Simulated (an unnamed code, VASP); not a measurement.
# Zn36H9C3NO36: VASP beside the unnamed code

```
Zn O N C H
1.0
     9.75000    0.00000    0.00000
     0.00000   10.41400    0.00000
     0.00000    0.00000   22.06736
Zn O N C H
36 36 1 3 9
Direct
  0.16667 0.00000 0.11329
  0.00000 0.25000 0.15580
  0.99910 0.00215 0.24280
  0.16615 0.25355 0.28192
  0.16633 0.00063 0.37342
  0.00028 0.27392 0.39806
  0.16667 0.50000 0.11329
  0.00000 0.75000 0.15580
  0.99983 0.50366 0.24284
  0.16974 0.75374 0.28431
  0.16727 0.50546 0.37345
  0.00197 0.77170 0.39689
  0.50000 0.00000 0.11329
  0.33333 0.25000 0.15580
  0.33318 0.00197 0.24292
  0.50043 0.25331 0.28194
  0.49943 0.00067 0.37369
  0.33308 0.26837 0.39661
  0.50000 0.50000 0.11329
  0.33333 0.75000 0.15580
  0.33336 0.50271 0.24267
  0.49726 0.75397 0.28407
  0.49933 0.50501 0.37324
  0.33488 0.76425 0.41446
  0.83333 0.00000 0.11329
  0.66667 0.25000 0.15580
  0.66726 0.00213 0.24281
  0.83330 0.25417 0.28244
  0.83295 0.00367 0.37563
  0.66609 0.27402 0.39802
  0.83333 0.50000 0.11329
  0.66667 0.75000 0.15580
  0.66698 0.50361 0.24284
  0.83354 0.75412 0.28164
  0.83348 0.50400 0.37506
  0.66592 0.77164 0.39669
  0.16667 0.18850 0.11329
  0.00000 0.43850 0.15580
  0.99931 0.19197 0.24274
  0.16647 0.44359 0.28475
  0.16468 0.19222 0.36970
  0.00127 0.44943 0.41442
  0.16667 0.68850 0.11329
  0.00000 0.93850 0.15580
  0.00174 0.69299 0.24327
  0.16585 0.94376 0.28408
  0.17085 0.69501 0.37134
  0.99997 0.94697 0.41439
  0.50000 0.18850 0.11329
  0.33333 0.43850 0.15580
  0.33327 0.19197 0.24283
  0.50022 0.44334 0.28466
  0.50162 0.19217 0.36977
  0.33308 0.44421 0.41262
  0.50000 0.68850 0.11329
  0.33333 0.93850 0.15580
  0.33342 0.69169 0.24251
  0.50056 0.94394 0.28422
  0.49747 0.69459 0.37097
  0.33265 0.94787 0.41098
  0.83333 0.18850 0.11329
  0.66667 0.43850 0.15580
  0.66732 0.19197 0.24273
  0.83341 0.44422 0.28535
  0.83318 0.19412 0.37075
  0.66553 0.44944 0.41418
  0.83333 0.68850 0.11329
  0.66667 0.93850 0.15580
  0.66532 0.69295 0.24324
  0.83317 0.94415 0.28569
  0.83397 0.69374 0.36986
  0.66598 0.94674 0.41454
  0.33811 0.72074 0.50788
  0.19655 0.68941 0.52662
  0.43024 0.61272 0.52303
  0.38464 0.83879 0.53898
  0.16159 0.60282 0.50288
  0.19166 0.67237 0.57597
  0.12879 0.77035 0.51548
  0.39607 0.52648 0.49883
  0.43049 0.59581 0.57244
  0.53509 0.63541 0.50854
  0.31819 0.91894 0.52599
  0.48931 0.86198 0.52440
  0.38293 0.82480 0.58856
```

Alike in both runs: task single point; functional PBE; dispersion D3(BJ); k mesh 1 × 1 × 1; occupations gaussian, width 0.03 eV; no spin polarisation.

```csv
,VASP,unnamed code
version,VASP 6.6.1,unnamed code
potentials or method,"VASP PAW PBE potentials, release 64 (Zn, O, N, C, H), cutoff 520 eV","scalar-relativistic, plane waves, PAW"
valence electrons in the cell,674,674
```

VASP gave:

| Quantity | Value |
| --- | --- |
| rms of the force components (eV/Å) | 0.315 |

What did the unnamed code give for the same quantities?

rms of the force components (eV/Å): 0.323.

Run times:

- unnamed code: 2.3 s of wall time on 1 NVIDIA H100 GPU, with 4 threads of an AMD EPYC 7R13 (Zen 3).

Each time is that of a single run on a host shared with other jobs, which can slow it. A time includes anything else that the run computed. The unnamed code was a development build. These times show the scale of the cost.
